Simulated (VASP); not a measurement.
Write the native input for VASP 6.6.1 that does the following.

| Item | Value |
| --- | --- |
| Task | single point |
| Functional | PBE |
| Dispersion | D3(BJ) |
| Potentials or basis | VASP PAW PBE potentials, release 64 (S, Zr_sv) |
| Cutoff | 400 eV |
| k mesh | 9 × 7 × 1 |
| Occupations | gaussian, width 0.05 eV |
| Spin | no spin polarisation |
| Dipole correction | yes |
| Further INCAR settings | ALGO = Normal; EDIFF = 1e-06; NBANDS = 40; NELMDL = -8 |

The structure of ZrS3 lies in POSCAR:

```
ZrS3
1.0
    3.6516246600      0.0000000000      0.0000000000
    0.0000000000      5.1784842700      0.0000000000
    0.0000000000      0.0000000000     25.9120108825
S Zr
6 2
Direct
    0.2500000000      0.6044495600      0.3859214187
    0.2500000000      0.2067361900      0.3860206029
    0.7500000000      0.9057980700      0.4814170291
    0.2500000000      0.4058435600      0.5185829709
    0.7500000000      0.1049054500      0.6139793971
    0.7500000000      0.7071920700      0.6140785813
    0.7500000000      0.4058902600      0.4465723102
    0.2500000000      0.9057513800      0.5534276898
```

The input as run:

INCAR

```
  ALGO = Normal
  DIPOL = 0.5 0.5 0.500
  EDIFF = 1E-6
  ENCUT = 400
  GGA = PE
  GGA_COMPAT = F
  IDIPOL = 3
  ISIF = 2
  ISMEAR = 0
  IVDW = 12
  LASPH = T
  LCHARG = F
  LDIPOL = T
  LREAL = F
  LWAVE = F
  NBANDS = 40
  NELM = 120
  NELMDL = -8
  PREC = Accurate
  SIGMA = 0.05
```

KPOINTS

```
k-points
0
Gamma
  9 7 1
```

Potentials or basis: VASP PAW PBE potentials, release 64 (S, Zr_sv).

The run is started by

```console
$ cat potpaw_PBE.64/S/POTCAR potpaw_PBE.64/Zr_sv/POTCAR > POTCAR
$ mpirun -np 1 vasp_std > vasp.out
```

Results of the run:

- Largest force: 0.287 eV/Å
- Band gap on the k mesh: 1.20 eV
- Dispersion energy per atom: -0.290 eV

It took 11 min on 1 thread of Oxide Virtual Turin-like Processor (shared host), peak memory 0.49 GiB.
